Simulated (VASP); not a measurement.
Write the native input for VASP 6.6.1 that does the following.

* Task: relaxation of cell and atoms
* Functional: PBEsol
* Potentials or basis: VASP PAW PBE potentials, release 64 (S)
* Cutoff: 500 eV
* k mesh: 13 × 13 × 13
* Occupations: fermi-dirac, width 0.02 eV
* Spin: no spin polarisation
* Dipole correction: no
* Further INCAR settings: ALGO = Normal; EDIFF = 1e-07; IBRION = 2; EDIFFG = -0.02; NSW = 50; ISIF = 3

The structure of S lies in POSCAR:

```
S
1.0
    1.6385000000      0.9459884200      0.8613333300
   -1.6385000000      0.9459884200      0.8613333300
    0.0000000000     -1.8919768300      0.8613333300
S
1
Direct
    0.0000000000      0.0000000000      0.0000000000
```

These files were run (other wordings do the same):

INCAR

```
SYSTEM = S
PREC = Accurate
ENCUT = 500
EDIFF = 1E-7
ISMEAR = -1
SIGMA = 0.02
LREAL = .FALSE.
LASPH = .TRUE.
NELM = 120
ALGO = Normal
ISIF = 3
LWAVE = .FALSE.
LCHARG = .FALSE.
GGA = PS
IBRION = 2
NSW = 50
EDIFFG = -0.02
GGA_COMPAT = .FALSE.
NELMIN = 4
```

KPOINTS

```
regular mesh
0
G
  13 13 13
  0 0 0
```

Potentials or basis: VASP PAW PBE potentials, release 64 (S).

Command:

```bash
$ cat potpaw_PBE.64/S/POTCAR > POTCAR
$ mpirun -np 1 vasp_std > vasp.out
```

It gave:

| Item | Value |
| --- | --- |
| Relaxed volume | 16.04 Å³/atom |
| Relaxed cell | a = 2.533 Å, b = 2.533 Å, c = 2.533 Å, α = 95.29°, β = 95.29°, γ = 95.29° |
| Space group after relaxing (to 0.1 Å) | R-3m (No. 166) |
| Energy gained by relaxing | 2953.7 meV/atom |
| Ionic steps | 16 |
| Pressure after relaxing | 0.0 GPa |
| Band gap on the k mesh | zero (bands 3 and 4 overlap by 5.86 eV) |

Caveat: the volume moved by over 15 % at a fixed basis, so the end points are rough; the PAW data sets were made with another functional, which shifts forces and pressure a little.

Wall time 64 s on 1 thread of Intel Xeon 8481C, on a shared host, peak memory 0.12 GiB.
